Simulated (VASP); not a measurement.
# La2TeC2 (I4/mmm) in VASP: single point with PBE

Aim: the single point of La2TeC2 with PBE.

Everything below comes from runs of VASP 6.6.1. Logs are shortened: lines on timing, memory, paths and dates and some standing lists are left out, and cuts for length are marked.

## (1) The cell of the first run

The structure is tetragonal, space group I4/mmm (No. 139). The conventional cell has a = 6.348 Å, b = 6.348 Å, c = 6.349 Å, α = 90.00°, β = 90.00°, γ = 90.00°. Within 4.2 Å of La (site symmetry -4m2) lie 2 La at 3.17 Å and 8 C at 3.31 to 3.88 Å and 4 Te at 3.55 Å. Within 3.3 Å of Te (site symmetry 4/mmm) lie 2 C at 2.52 Å. C (site symmetry 4mm) has 1 C at 1.30 Å within 1.7 Å.

## (2) Single point, PBE

The input, POSCAR:

```
La2TeC2
1.0
   -3.1738890000      3.1738890000      3.1745920000
    3.1738890000     -3.1738890000      3.1745920000
    3.1738890000      3.1738890000     -3.1745920000
La Te C
2 1 2
Direct
    0.7500000000      0.2500000000      0.5000000000
    0.2500000000      0.7500000000      0.5000000000
    0.5000000000      0.5000000000      0.0000000000
    0.8972400000      0.8972400000      0.0000000000
    0.1027600000      0.1027600000      0.0000000000
```

The input, INCAR.step1:

```
SYSTEM = La2TeC2
PREC = Accurate ; ENCUT = 520
EDIFF = 1E-6 ; ISMEAR = 0
SIGMA = 0.0107 ; LREAL = .False.
LASPH = .True. ; NELM = 200
ALGO = Normal ; ISIF = 2
LWAVE = .False. ; LCHARG = .True.
LMAXMIX = 6 ; GGA = PE
NBANDS = 26 ; GGA_COMPAT = .False.
NEDOS = 2001 ; LORBIT = 11
```

The input, KPOINTS.step1:

```
regular mesh
0
Gamma
  6 6 6
  0 0 0
```

The input, INCAR.step2:

```
SYSTEM = La2TeC2
PREC = Accurate ; ENCUT = 520
EDIFF = 1E-6 ; ISMEAR = -5
SIGMA = 0.0107 ; LREAL = .False.
LASPH = .True. ; NELM = 200
ALGO = Normal ; ISIF = 2
LWAVE = .False. ; LCHARG = .False.
LMAXMIX = 6 ; GGA = PE
LORBIT = 11 ; NBANDS = 26
NEDOS = 1001 ; ICHARG = 11
GGA_COMPAT = .False.
```

The input, KPOINTS.step2:

```
regular mesh
0
Gamma
  9 9 9
  0 0 0
```

Potentials or basis: VASP PAW PBE potentials, release 64 (La, Te, C).

The run is started by

```sh
> cat potpaw_PBE.64/La/POTCAR potpaw_PBE.64/Te/POTCAR potpaw_PBE.64/C/POTCAR > POTCAR
> cp INCAR.step1 INCAR
> cp KPOINTS.step1 KPOINTS
> mpirun -np 1 vasp_std > vasp.out
> cp INCAR.step2 INCAR
> cp KPOINTS.step2 KPOINTS
> mpirun -np 1 vasp_std > vasp.out
```

OUTCAR:

```text
SYSTEM = La2TeC2
   PREC = Accurate
   ENCUT = 520
   EDIFF = 1E-6
   ISMEAR = -5
   LREAL = .False.
   LASPH = .True.
   NELM = 200
   ISIF = 2
   GGA = PE
   LORBIT = 11
   ICHARG = 11

 ion  position               nearest neighbor table
   1  0.750  0.250  0.500-   2 3.17   2 3.17   3 3.55   3 3.55   3 3.55   3 3.55
   2  0.250  0.750  0.500-   1 3.17   1 3.17   3 3.55   3 3.55   3 3.55   3 3.55
   3  0.500  0.500  0.000-   4 2.52   5 2.52   1 3.55   2 3.55   2 3.55   1 3.55   1 3.55   2 3.55
                             2 3.55   1 3.55
   4  0.897  0.897  0.000-   5 1.30   3 2.52
   5  0.103  0.103  0.000-   4 1.30   3 2.52

  LATTYP: Found a body centered tetragonal cell.
 ALAT       =     6.3477780000
 C/A-ratio  =     1.0002214948

  Lattice vectors:

 A1 = (  -3.1738890000,   3.1738890000,   3.1745920000)
 A2 = (   3.1738890000,  -3.1738890000,   3.1745920000)
 A3 = (   3.1738890000,   3.1738890000,  -3.1745920000)

Analysis of symmetry for initial positions (statically):
=====================================================================
 Subroutine PRICEL returns:
 Original cell was already a primitive cell.

 Routine SETGRP: Setting up the symmetry group for a
 body centered tetragonal supercell.

 Subroutine GETGRP returns: Found 16 space group operations
 (whereof 16 operations were pure point group operations)
 out of a pool of 16 trial point group operations.

The static configuration has the point symmetry D_4h.

Analysis of symmetry for dynamics (positions and initial velocities):
=====================================================================
 Subroutine PRICEL returns:
 Original cell was already a primitive cell.

 Routine SETGRP: Setting up the symmetry group for a
 body centered tetragonal supercell.

 Subroutine GETGRP returns: Found 16 space group operations
 (whereof 16 operations were pure point group operations)
 out of a pool of 16 trial point group operations.

The dynamic configuration has the point symmetry D_4h.

 Subroutine INISYM returns: Found 16 space group operations
 (whereof 16 operations are pure point group operations),
 and found     1 'primitive' translations

----------------------------------------------------------------------------------------

                                     Primitive cell

  volume of cell :     127.9179

  direct lattice vectors                    reciprocal lattice vectors
    -3.173889000  3.173889000  3.174592000     0.000000000  0.157535440  0.157500554
     3.173889000 -3.173889000  3.174592000     0.157535440  0.000000000  0.157500554
     3.173889000  3.173889000 -3.174592000     0.157535440  0.157535440  0.000000000

  length of vectors
     5.497742913  5.497742913  5.497742913     0.222764089  0.222764089  0.222788756

  position of ions in fractional coordinates (direct lattice)
     0.750000000  0.250000000  0.500000000
     0.250000000  0.750000000  0.500000000
     0.500000000  0.500000000  0.000000000
     0.897240000  0.897240000  0.000000000
     0.102760000  0.102760000  0.000000000

  ion indices of the primitive-cell ions
   primitive index   ion index
                 1           1
                 2           2
                 3           3
                 4           4
                 5           5

----------------------------------------------------------------------------------------

 KPOINTS: regular mesh

Automatic generation of k-mesh.
 Grid dimensions read from file:
 generate k-points for:    9    9    9

 Generating k-lattice:

  Cartesian coordinates                     Fractional coordinates (reciprocal lattice)
     0.000000000  0.017503938  0.017500062     0.111111111  0.000000000 -0.000000000
     0.017503938  0.000000000  0.017500062     0.000000000  0.111111111 -0.000000000
     0.017503938  0.017503938  0.000000000     0.000000000  0.000000000  0.111111111

  Length of vectors
     0.024751565  0.024751565  0.024754306

  Shift w.r.t. Gamma in fractional coordinates (k-lattice)
     0.000000000  0.000000000  0.000000000

 TETIRR: Found    939 inequivalent tetrahedra from     4374

 Subroutine IBZKPT returns following result:
 ===========================================

 Found     75 irreducible k-points:

 Following reciprocal coordinates:
            Coordinates               Weight
  0.000000  0.000000  0.000000      1.000000
  0.111111 -0.000000  0.000000      8.000000
  0.222222 -0.000000  0.000000      8.000000
  0.333333 -0.000000  0.000000      8.000000
  0.444444 -0.000000  0.000000      8.000000
  0.111111  0.111111  0.000000      8.000000
[... 16 lines left out ...]
 -0.333333  0.333333  0.000000      4.000000
  0.444444  0.444444  0.000000      8.000000
 [... further k-points ...]
   k-points           NKPTS =     75   k-points in BZ     NKDIM =     75   number of bands    NBANDS=     26
   number of dos      NEDOS =   1001   number of ions     NIONS =      5
   total plane-waves  NPLWV =  74088
   dimension x,y,z NGX =    42 NGY =   42 NGZ =   42
   dimension x,y,z NGXF=    84 NGYF=   84 NGZF=   84
   ions per type =               2   1   2
   NGX,Y,Z   is equivalent  to a cutoff of  12.70, 12.70, 12.70 a.u.
   NGXF,Y,Z  is equivalent  to a cutoff of  25.40, 25.40, 25.40 a.u.
 SYSTEM =  La2TeC2
   PREC   = accura    normal or accurate (medium, high low for compatibility)
   ISTART =      0    job   : 0-new  1-cont  2-samecut
   ICHARG =     11    charge: 1-file 2-atom 10-const
   ISPIN  =      1    spin polarized calculation?
   LNONCOLLINEAR =      F non collinear calculations
   LSORBIT =      F    spin-orbit coupling
   LASPH  =      T    aspherical Exc in radial PAW
   ENCUT  =  520.0 eV  38.22 Ry    6.18 a.u.  10.22 10.22 10.22*2*pi/ulx,y,z
   NELM   =    200;   NELMIN=  2; NELMDL=  0     # of ELM steps
   EDIFF  = 0.1E-05   stopping-criterion for ELM
   LREAL  =      F    real-space projection
[... 7 lines left out ...]
   TEBEG  =    0.0;   TEEND  =   0.0 temperature during run
   PSTRESS=    0.0 pullay stress
   NELECT =      36.0000    total number of electrons
   NUPDOWN=      -1.0000    fix difference up-down
   EMIN   =  10.00;   EMAX   =-10.00  energy-range for DOS
   EFERMI =   0.00;   METHOD = LEGACY
   ISMEAR =    -5;   SIGMA  =   0.01  broadening in eV -4-tet -1-fermi 0-gaus
   EFERMI_NEDOS =   21; number of points for ismear=-14 and -15
   IALGO  =     38    algorithm
   IMIX   =      4    mixing-type and parameters
     AMIX     =   0.40;   BMIX     =  1.00
     AMIX_MAG =   1.60;   BMIX_MAG =  1.00
  volume/ion in A,a.u.               =      25.58       172.65
  Fermi-wavevector in a.u.,A,eV,Ry     =   1.072832  2.027359 15.659888  1.150969
  Thomas-Fermi vector in A             =   2.208614
   LORBIT       =     11    0 simple, 1 ext, 2 COOP (PROOUT), +10 PAW based schemes
   GGA     = PE    functional components
   LHFCALC =     F    Hartree Fock is set to
   AEXX    =    0.0000 exact exchange contribution
   IVDW    =     0    specifies the selected vdW correction
   LEPSILON=     F    determine dielectric tensor
   LRPA    =     F    only Hartree local field effects (RPA)
 non-spin polarized calculation
 Fermi weights with tetrahedron method with Bloechl corrections
  energy-cutoff  :      520.00
  volume of cell :      127.92
 maximum number of plane-waves:      3465
 NGX is ok and might be reduce to    42

 number of electron      35.9999998 magnetization

 Free energy of the ion-electron system (eV)
  ---------------------------------------------------
  ext. energy  EPLUGINS =         0.00000000
  ---------------------------------------------------
  free energy    TOTEN  =       -28.67135971 eV

  energy without entropy =      -28.67135971  energy(sigma->0) =      -28.67135971

 E-fermi :   7.5749     XC(G=0):  -9.5191

 val. band max:        7.6171504589   @ k =  -0.2222  -0.4444   0.2222
 cond. band min:       7.5578694010   @ k =  -0.2222   0.2222   0.2222
 fundamental gap:     -0.0592810579
 Fermi energy:         7.5749022335

 k-point     1 :       0.0000    0.0000    0.0000
  band No.  band energies     occupation
      1     -26.0892      2.00000
      2     -25.7130      2.00000
      3     -10.8700      2.00000
      4      -9.7703      2.00000
      5      -9.7703      2.00000
      6      -9.5245      2.00000
[... 18 lines left out ...]
     25       8.5763      0.00000
     26       8.8604      0.00000

 k-point     2 :       0.1111   -0.0000    0.0000
  band No.  band energies     occupation
      1     -26.0784      2.00000
      2     -25.7250      2.00000
      3     -10.8078      2.00000
      4      -9.7735      2.00000
      5      -9.7648      2.00000
      6      -9.5355      2.00000
[... 18 lines left out ...]
     25       8.5890      0.00000
     26       8.8906      0.00000

 k-point     3 :       0.2222   -0.0000    0.0000
  band No.  band energies     occupation
      1     -26.0472      2.00000
      2     -25.7591      2.00000
      3     -10.6258      2.00000
      4      -9.7763      2.00000
      5      -9.7482      2.00000
      6      -9.5680      2.00000
[... 18 lines left out ...]
     25       8.8407      0.00000
     26       8.8490      0.00000

 k-point     4 :       0.3333   -0.0000    0.0000
  band No.  band energies     occupation
      1     -25.9987      2.00000
      2     -25.8108      2.00000
      3     -10.3384      2.00000
      4      -9.7656      2.00000
      5      -9.7213      2.00000
      6      -9.6179      2.00000
[... 18 lines left out ...]
     25       8.7607      0.00000
     26       8.8200      0.00000

 k-point     5 :       0.4444   -0.0000    0.0000
  band No.  band energies     occupation
      1     -25.9384      2.00000
      2     -25.8732      2.00000
      3      -9.9701      2.00000
      4      -9.7363      2.00000
      5      -9.6867      2.00000
      6      -9.6736      2.00000
[... 18 lines left out ...]
     25       8.7167      0.00000
     26       8.7886      0.00000

 k-point     6 :       0.1111    0.1111    0.0000
  band No.  band energies     occupation
      1     -26.0481      2.00000
      2     -25.7583      2.00000
      3     -10.6226      2.00000
      4      -9.7675      2.00000
      5      -9.7270      2.00000
      6      -9.5803      2.00000
[... 427 lines left out ...]
 k-point    21 :       0.4444    0.3333    0.0000
  band No.  band energies     occupation
      1     -26.0404      2.00000
      2     -25.7647      2.00000
      3     -10.6494      2.00000
      4      -9.9967      2.00000
      5      -9.7247      2.00000
      6      -9.6058      2.00000
[... 18 lines left out ...]
     25       8.6947      0.00000
     26       8.7343      0.00000

 k-point    22 :      -0.4444    0.3333   -0.0000
  band No.  band energies     occupation
      1     -26.0716      2.00000
      2     -25.7304      2.00000
      3     -10.8307      2.00000
      4     -10.0250      2.00000
      5      -9.7401      2.00000
      6      -9.5702      2.00000
[... 18 lines left out ...]
     25       8.5384      0.00000
     26       8.7503      0.00000

 k-point    23 :      -0.3333    0.3333    0.0000
  band No.  band energies     occupation
      1     -26.0831      2.00000
      2     -25.7178      2.00000
      3     -10.8899      2.00000
      4     -10.0047      2.00000
      5      -9.7480      2.00000
      6      -9.5535      2.00000
[... 18 lines left out ...]
     25       8.5453      0.00000
     26       8.8546      0.00000

 k-point    24 :       0.4444    0.4444    0.0000
  band No.  band energies     occupation
      1     -26.0706      2.00000
      2     -25.7311      2.00000
      3     -10.8338      2.00000
      4     -10.0566      2.00000
      5      -9.7363      2.00000
      6      -9.5750      2.00000
[... 18 lines left out ...]
     25       8.6965      0.00000
     26       8.7732      0.00000

 [... further k-points ...]

------------------------ aborting loop because EDIFF is reached ----------------------------------------

  FORCE on cell =-STRESS in cart. coord.  units (eV):
  Direction    XX          YY          ZZ          XY          YZ          ZX
  --------------------------------------------------------------------------------------
  -------------------------------------------------------------------------------------
  Total       -5.3302754     -5.3302754      0.4523000      0.0000000      0.0000000     -0.0000000
  in kB      -66.7619256    -66.7619256      5.6650771      0.0000000      0.0000000     -0.0000000
  external PRESSURE =     -42.6195914 kB  Pullay stress =       0.0000000 kB

 VOLUME and BASIS-vectors are now :
 -----------------------------------------------------------------------------
  energy-cutoff  :      520.00
  volume of cell :      127.92
      direct lattice vectors                 reciprocal lattice vectors
    -3.173889000  3.173889000  3.174592000     0.000000000  0.157535440  0.157500554
     3.173889000 -3.173889000  3.174592000     0.157535440  0.000000000  0.157500554
     3.173889000  3.173889000 -3.174592000     0.157535440  0.157535440  0.000000000

 POSITION                                       TOTAL-FORCE (eV/Angst)
 -----------------------------------------------------------------------------------
     -0.00000      3.17389      1.58730         0.000000      0.000000      0.000000
      3.17389     -0.00000      1.58730         0.000000      0.000000      0.000000
      0.00000      0.00000      3.17459         0.000000      0.000000      0.000000
      0.00000      0.00000      5.69674        -0.000000     -0.000000      0.469164
      0.00000      0.00000      0.65244        -0.000000     -0.000000     -0.469164
 -----------------------------------------------------------------------------------
    total drift:                               -0.000000     -0.000000      0.000000

  FREE ENERGIE OF THE ION-ELECTRON SYSTEM (eV)
  ---------------------------------------------------
  free  energy   TOTEN  =       -28.6713597084 eV

  energy  without entropy=      -28.6713597084  energy(sigma->0) =      -28.67135971

 total charge

# of ion       s       p       d       f       tot
--------------------------------------------------
    1        2.017   5.575   0.915   0.154   8.661
    2        2.017   5.575   0.915   0.154   8.661
    3        1.408   1.785   0.073   0.000   3.266
    4        0.916   1.467   0.000   0.000   2.383
    5        0.916   1.467   0.000   0.000   2.383
--------------------------------------------------
tot          7.274  15.868   1.904   0.307  25.353
```

Wall time 7.2 min (1 thread of Intel Xeon 8481C, shared host); peak memory 0.45 GiB.

Results:

```yaml
Valence_electrons_inside_the_program's_atomic_spheres: La 8.66; Te 3.27; C 2.38
```

Levels at points of the mesh, in eV from the Fermi level:
```
           k point  band 14  band 15  band 16  band 17  band 18  band 19  band 20  band 21  band 22  band 23
(0.00, 0.00, 0.00)    -4.13    -4.13    -3.21    -1.36    -1.26     0.07     0.78     0.81     0.81     0.97
```

Caveat: spin-orbit coupling is left out, which moves the levels of the heavy elements.
